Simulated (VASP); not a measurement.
# AlN (P6_3mc) in VASP: notebook, part 2 of 2

VASP 6.6.1. The steps go on from the part before.

### 4 Single point, LDA

This run uses another cell than the first one, of 9.99 Å³/atom.

The input, INCAR:

```
  ALGO = Normal
  EDIFF = 1E-6
  ENCUT = 600
  GGA = CA
  GGA_COMPAT = F
  ISIF = 2
  ISMEAR = 0
  LASPH = T
  LCHARG = F
  LREAL = F
  LWAVE = F
  NBANDS = 16
  NELM = 120
  PREC = Accurate
  SIGMA = 0.02
```

The input, KPOINTS:

```
k-points
0
Gamma
  15 15 8
```

The input, POSCAR:

```
AlN
1.0
    3.0678843075      0.0000000000      0.0000000000
   -1.5339421538      2.6568657461      0.0000000000
    0.0000000000      0.0000000000      4.9018034859
Al N
2 2
Direct
    0.3333333333      0.6666666667     -0.0012292880
    0.6666666667      0.3333333333      0.4987707120
    0.3333333333      0.6666666667      0.3812292880
    0.6666666667      0.3333333333      0.8812292880
```

Potentials or basis: VASP PAW LDA potentials, release 64 (Al, N).

On the command line:

```console
$ cat potpaw_LDA.64/Al/POTCAR potpaw_LDA.64/N/POTCAR > POTCAR
$ mpirun -np 1 vasp_std > vasp.out
```

OUTCAR:

```text
EDIFF = 1E-6
   ENCUT = 600
   GGA = CA
   ISIF = 2
   ISMEAR = 0
   LASPH = T
   LREAL = F
   NELM = 120
   PREC = Accurate

 ion  position               nearest neighbor table
   1  0.333  0.667  0.999-   4 1.86   4 1.86   4 1.86   3 1.87   2 3.02   2 3.02   2 3.02   2 3.02
                             2 3.02   2 3.02
   2  0.667  0.333  0.499-   3 1.86   3 1.86   3 1.86   4 1.87   1 3.02   1 3.02   1 3.02   1 3.02
                             1 3.02   1 3.02
   3  0.333  0.667  0.381-   2 1.86   2 1.86   2 1.86   1 1.87
   4  0.667  0.333  0.881-   1 1.86   1 1.86   1 1.86   2 1.87

  LATTYP: Found a hexagonal cell.
 ALAT       =     3.0678843075
 C/A-ratio  =     1.5977797709

  Lattice vectors:

 A1 = (   3.0678843075,   0.0000000000,   0.0000000000)
 A2 = (  -1.5339421538,   2.6568657461,   0.0000000000)
 A3 = (   0.0000000000,   0.0000000000,   4.9018034859)

Analysis of symmetry for initial positions (statically):
=====================================================================
 Subroutine PRICEL returns:
 Original cell was already a primitive cell.

 Routine SETGRP: Setting up the symmetry group for a
 hexagonal supercell.

 Subroutine GETGRP returns: Found 12 space group operations
 (whereof  6 operations were pure point group operations)
 out of a pool of 24 trial point group operations.

The static configuration has the point symmetry C_3v.
 The point group associated with its full space group is C_6v.

Analysis of symmetry for dynamics (positions and initial velocities):
=====================================================================
 Subroutine PRICEL returns:
 Original cell was already a primitive cell.

 Routine SETGRP: Setting up the symmetry group for a
 hexagonal supercell.

 Subroutine GETGRP returns: Found 12 space group operations
 (whereof  6 operations were pure point group operations)
 out of a pool of 24 trial point group operations.

The dynamic configuration has the point symmetry C_3v.
 The point group associated with its full space group is C_6v.

 Subroutine INISYM returns: Found 12 space group operations
 (whereof  6 operations are pure point group operations),
 and found     1 'primitive' translations

----------------------------------------------------------------------------------------

                                     Primitive cell

  volume of cell :      39.9544

  direct lattice vectors                    reciprocal lattice vectors
     3.067884307  0.000000000  0.000000000     0.325957533  0.188191669  0.000000000
    -1.533942154  2.656865746  0.000000000     0.000000000  0.376383339  0.000000000
     0.000000000  0.000000000  4.901803486     0.000000000  0.000000000  0.204006546

  length of vectors
     3.067884307  3.067884307  4.901803486     0.376383339  0.376383339  0.204006546

  position of ions in fractional coordinates (direct lattice)
     0.333333333  0.666666667  0.998770712
     0.666666667  0.333333333  0.498770712
     0.333333333  0.666666667  0.381229288
     0.666666667  0.333333333  0.881229288

  ion indices of the primitive-cell ions
   primitive index   ion index
                 1           1
                 2           2
                 3           3
                 4           4

----------------------------------------------------------------------------------------

 KPOINTS: k-points

Automatic generation of k-mesh.
 Grid dimensions read from file:
 generate k-points for:   15   15    8

 Generating k-lattice:

  Cartesian coordinates                     Fractional coordinates (reciprocal lattice)
     0.021730502  0.012546111  0.000000000     0.066666667  0.000000000  0.000000000
     0.000000000  0.025092223  0.000000000     0.000000000  0.066666667  0.000000000
     0.000000000  0.000000000  0.025500818     0.000000000  0.000000000  0.125000000

  Length of vectors
     0.025092223  0.025092223  0.025500818

  Shift w.r.t. Gamma in fractional coordinates (k-lattice)
     0.000000000  0.000000000  0.000000000

 Subroutine IBZKPT returns following result:
 ===========================================

 Found    135 irreducible k-points:

 Following reciprocal coordinates:
            Coordinates               Weight
  0.000000  0.000000  0.000000      1.000000
  0.066667  0.000000  0.000000      6.000000
  0.133333  0.000000  0.000000      6.000000
  0.200000  0.000000  0.000000      6.000000
  0.266667  0.000000  0.000000      6.000000
  0.333333  0.000000  0.000000      6.000000
[... 16 lines left out ...]
  0.333333  0.200000  0.000000     12.000000
  0.400000  0.200000  0.000000      6.000000
 [... further k-points ...]
   k-points           NKPTS =    135   k-points in BZ     NKDIM =    135   number of bands    NBANDS=     16
   number of dos      NEDOS =    301   number of ions     NIONS =      4
   total plane-waves  NPLWV =  31360
   dimension x,y,z NGX =    28 NGY =   28 NGZ =   40
   dimension x,y,z NGXF=    56 NGYF=   56 NGZF=   80
   ions per type =               2   2
   NGX,Y,Z   is equivalent  to a cutoff of  15.17, 15.17, 13.57 a.u.
   NGXF,Y,Z  is equivalent  to a cutoff of  30.35, 30.35, 27.13 a.u.
 SYSTEM =  unknown system
   PREC   = accura    normal or accurate (medium, high low for compatibility)
   ISTART =      0    job   : 0-new  1-cont  2-samecut
   ICHARG =      2    charge: 1-file 2-atom 10-const
   ISPIN  =      1    spin polarized calculation?
   LNONCOLLINEAR =      F non collinear calculations
   LSORBIT =      F    spin-orbit coupling
   LASPH  =      T    aspherical Exc in radial PAW
   ENCUT  =  600.0 eV  44.10 Ry    6.64 a.u.   6.13  6.13  9.79*2*pi/ulx,y,z
   NELM   =    120;   NELMIN=  2; NELMDL= -5     # of ELM steps
   EDIFF  = 0.1E-05   stopping-criterion for ELM
   LREAL  =      F    real-space projection
   EDIFFG = 0.1E-04   stopping-criterion for IOM
   NSW    =      0    number of steps for IOM
   IBRION =     -1    ionic relax: 0-MD 1-quasi-New 2-CG
   NFREE  =      0    steps in history (QN), initial steepest desc. (CG)
   ISIF   =      2    stress and relaxation
   ISYM   =      2    0-nonsym 1-usesym 2-fastsym
   POTIM  = 0.5000    time-step for ionic-motion
   TEBEG  =    0.0;   TEEND  =   0.0 temperature during run
   PSTRESS=    0.0 pullay stress
   NELECT =      16.0000    total number of electrons
   NUPDOWN=      -1.0000    fix difference up-down
   EMIN   =  10.00;   EMAX   =-10.00  energy-range for DOS
   EFERMI =   0.00;   METHOD = LEGACY
   ISMEAR =     0;   SIGMA  =   0.02  broadening in eV -4-tet -1-fermi 0-gaus
   EFERMI_NEDOS =   21; number of points for ismear=-14 and -15
   IALGO  =     38    algorithm
   IMIX   =      4    mixing-type and parameters
     AMIX     =   0.40;   BMIX     =  1.00
     AMIX_MAG =   1.60;   BMIX_MAG =  1.00
  volume/ion in A,a.u.               =       9.99        67.41
  Fermi-wavevector in a.u.,A,eV,Ry     =   1.206683  2.280301 19.811236  1.456085
  Thomas-Fermi vector in A             =   2.342343
   LORBIT       =      0    0 simple, 1 ext, 2 COOP (PROOUT), +10 PAW based schemes
   GGA     = CA    functional components
   LHFCALC =     F    Hartree Fock is set to
   AEXX    =    0.0000 exact exchange contribution
   IVDW    =     0    specifies the selected vdW correction
   LEPSILON=     F    determine dielectric tensor
   LRPA    =     F    only Hartree local field effects (RPA)
 non-spin polarized calculation
 Gauss-broadening in eV      SIGMA  =   0.02
  energy-cutoff  :      600.00
  volume of cell :       39.95
 maximum number of plane-waves:      1362
 NGX is ok and might be reduce to    28

 number of electron      15.9999999 magnetization

 Free energy of the ion-electron system (eV)
  ---------------------------------------------------
  ext. energy  EPLUGINS =         0.00000000
  ---------------------------------------------------
  free energy    TOTEN  =       -32.82493110 eV

  energy without entropy =      -32.82493110  energy(sigma->0) =      -32.82493110

 E-fermi :   6.4745     XC(G=0): -11.4399

 val. band max:        6.3461766285   @ k =   0.0000   0.0000   0.0000
 cond. band min:      10.9562912896   @ k =   0.0000   0.0000   0.0000
 fundamental gap:      4.6101146611
 Fermi energy:         6.4745005007

 k-point     1 :       0.0000    0.0000    0.0000
  band No.  band energies     occupation
      1      -8.9778      2.00000
      2      -6.6051      2.00000
      3       0.0833      2.00000
      4       5.4226      2.00000
      5       5.4226      2.00000
      6       6.0937      2.00000
[... 433 lines left out ...]
      3       1.0118      2.00000
      4       2.3270      2.00000
      5       2.9192      2.00000
      6       3.2341      2.00000
[... 8 lines left out ...]
     15      19.4328      0.00000
     16      21.2256      0.00000

 [... further k-points ...]
[... 5 lines left out ...]
  --------------------------------------------------------------------------------------
  -------------------------------------------------------------------------------------
  Total        1.3532858      1.3532858      1.3467054     -0.0000000     -0.0000000      0.0000000
  in kB       54.2669770     54.2669770     54.0031012     -0.0000000     -0.0000000      0.0000000
  external PRESSURE =      54.1790184 kB  Pullay stress =       0.0000000 kB

 VOLUME and BASIS-vectors are now :
 -----------------------------------------------------------------------------
  energy-cutoff  :      600.00
  volume of cell :       39.95
      direct lattice vectors                 reciprocal lattice vectors
     3.067884307  0.000000000  0.000000000     0.325957533  0.188191669  0.000000000
    -1.533942154  2.656865746  0.000000000     0.000000000  0.376383339  0.000000000
     0.000000000  0.000000000  4.901803486     0.000000000  0.000000000  0.204006546

 POSITION                                       TOTAL-FORCE (eV/Angst)
 -----------------------------------------------------------------------------------
     -0.00000      1.77124      4.89578        -0.000000      0.000000     -0.000512
      1.53394      0.88562      2.44488        -0.000000     -0.000000     -0.000512
     -0.00000      1.77124      1.86871        -0.000000     -0.000000      0.000512
      1.53394      0.88562      4.31961         0.000000     -0.000000      0.000512
 -----------------------------------------------------------------------------------
    total drift:                               -0.000000      0.000000      0.000257

  FREE ENERGIE OF THE ION-ELECTRON SYSTEM (eV)
  ---------------------------------------------------
  free  energy   TOTEN  =       -32.8249311027 eV

  energy  without entropy=      -32.8249311027  energy(sigma->0) =      -32.82493110
```

stdout:

```text
POSCAR found type information on POSCAR AlN
 POSCAR found :  2 types and       4 ions
 scaLAPACK will be used
 LDA part: xc-table for (Slater(with rela. corr.)+CA(PZ))
 , standard interpolation
 POSCAR, INCAR and KPOINTS ok, starting setup
 FFT: planning ... GRIDC
 FFT: planning ... GRID_SOFT
 FFT: planning ... GRID
 WAVECAR not read
 entering main loop
```

Wall time 1.8 min (1 thread of Intel Xeon 8481C, shared host); peak memory 0.21 GiB.

What came out:

```
Free energy            : -32.8249 eV
Pressure               : 5.4 GPa
Band gap on the k mesh : 4.61 eV
```

Levels at points of the mesh, in eV from the valence-band top:
| k point | band 6 | band 7 | band 8 | band 9 | band 10 | band 11 |
| --- | --- | --- | --- | --- | --- | --- |
| (0.00, 0.00, 0.00) | -0.25 | -0.25 | 0.00 | 4.61 | 6.90 | 10.84 |
| (0.00, 0.00, 0.50) | -0.60 | -0.60 | -0.60 | 6.78 | 6.78 | 10.50 |

Caveat: the cell stands under pressure. A k mesh can miss the band edges.

### 5 Single point, LDA

This run uses another cell than the first one, of 9.10 Å³/atom.

INCAR is that of step 4.

KPOINTS is that of step 4.

The input, POSCAR:

```
AlN
1.0
    2.9846919508      0.0000000000      0.0000000000
   -1.4923459754      2.5848190518      0.0000000000
    0.0000000000      0.0000000000      4.7181209818
Al N
2 2
Direct
    0.3333333333      0.6666666667     -0.0028604856
    0.6666666667      0.3333333333      0.4971395144
    0.3333333333      0.6666666667      0.3828604856
    0.6666666667      0.3333333333      0.8828604856
```

On the command line:

```console
$ cat potpaw_LDA.64/Al/POTCAR potpaw_LDA.64/N/POTCAR > POTCAR
$ mpirun -np 1 vasp_std > vasp.out
```

It took 48 s on 1 thread of Intel Xeon 8481C, shared host; peak memory 0.19 GiB.

The run converged. Its results:

* Free energy: -32.4353 eV
* Pressure: 31.1 GPa
* Band gap on the k mesh: 4.90 eV (least direct gap 5.39 eV)

Forces on the atoms (eV/Å):
```
Al   0.000  0.000 -0.002
Al   0.000  0.000 -0.002
N    0.000  0.000  0.002
N    0.000  0.000  0.002
```

Stress tensor (GPa, compression positive):
```
31.12  0.00  0.00
 0.00 31.12  0.00
 0.00  0.00 31.03
```

Levels at points of the mesh, in eV from the valence-band top:
```csv
k point,band 5,band 6,band 7,band 8,band 9,band 10,band 11,band 12
"(0.00, 0.00, 0.00)",-1.13,-0.41,-0.41,0.00,5.39,7.55,11.62,11.69
"(0.00, 0.00, 0.50)",-0.78,-0.78,-0.78,-0.78,7.51,7.51,11.25,11.25
```

Caveat: the cell stands under pressure. A k mesh can miss the band edges.

### 6 Single point, LDA

This run uses another cell than the first one, of 9.69 Å³/atom.

The input, INCAR:

```
PREC     = Accurate       # precision mode
ENCUT    = 600            # plane-wave cutoff, eV
EDIFF    = 1E-6           # SCF threshold, eV
ISMEAR   = 0              # smearing method
SIGMA    = 0.02           # smearing width, eV
LREAL    = F              # projectors in reciprocal space
LASPH    = T              # aspherical terms in the spheres
NELM     = 120            # most SCF steps
ALGO     = Normal         # electronic algorithm
ISIF     = 2              # what is computed and relaxed
LWAVE    = F              # write WAVECAR
LCHARG   = F              # write CHGCAR
NBANDS   = 16             # bands
GGA_COMPAT= F
```

The input, KPOINTS:

```
Automatic mesh
0
Gamma
  15 15 8
```

The input, POSCAR:

```
AlN
1.0
    3.0401660463      0.0000000000      0.0000000000
   -1.5200830232      2.6328610278      0.0000000000
    0.0000000000      0.0000000000      4.8446493689
Al N
2 2
Direct
    0.3333333333      0.6666666667     -0.0016212438
    0.6666666667      0.3333333333      0.4983787562
    0.3333333333      0.6666666667      0.3816212438
    0.6666666667      0.3333333333      0.8816212438
```

Potentials or basis: VASP PAW LDA potentials, release 64 (Al, N).

On the command line:

```console
$ cat potpaw_LDA.64/Al/POTCAR potpaw_LDA.64/N/POTCAR > POTCAR
$ mpirun -np 1 vasp_std > vasp.out
```

Run time: 48 s. Hardware: 1 thread of Intel Xeon 8481C, shared host; peak memory 0.2 GiB.

Results (log left out):

- Free energy: -32.7574 eV
- Pressure: 12.7 GPa
- Band gap on the k mesh: 4.86 eV

Levels at points of the mesh, in eV from the valence-band top:
```
           k point  band 4  band 5  band 6  band 7  band 8  band 9  band 10  band 11  band 12  band 13
(0.00, 0.00, 0.00)   -0.98   -0.98   -0.29   -0.29    0.00    4.86     7.12    11.09    11.39    11.39
(0.00, 0.00, 0.50)   -3.47   -0.64   -0.64   -0.64   -0.64    7.02     7.02    10.74    10.74    11.72
```

Caveat: the cell stands under pressure. A k mesh can miss the band edges.

### 7 Overview

| cell | k mesh | gap on the mesh (eV) | pressure (GPa) |
| --- | --- | --- | --- |
| a = 3.013, b = 3.013, c = 4.786 Å, angles 90.0, 90.0, 120.0°, 4 atoms, atomic positions A | 9 × 9 × 6 | 4.91 | 20.9 |
| a = 3.068, b = 3.068, c = 4.902 Å, angles 90.0, 90.0, 120.0°, 4 atoms, atomic positions B | 15 × 15 × 8 | 4.61 | 5.4 |
| a = 2.985, b = 2.985, c = 4.718 Å, angles 90.0, 90.0, 120.0°, 4 atoms, atomic positions C | 15 × 15 × 8 | 4.90 | 31.1 |
| a = 3.040, b = 3.040, c = 4.845 Å, angles 90.0, 90.0, 120.0°, 4 atoms, atomic positions D | 15 × 15 × 8 | 4.86 | 12.7 |

Alike in all rows: task single point; level LDA; potentials or basis VASP PAW LDA potentials, release 64 (Al, N); no spin polarisation; cutoff (eV) 600; smearing gaussian 0.02 eV.

Caveats: the cell stands under pressure.

Total energies depend on the potentials used, so only differences within one code and one set of settings carry meaning.
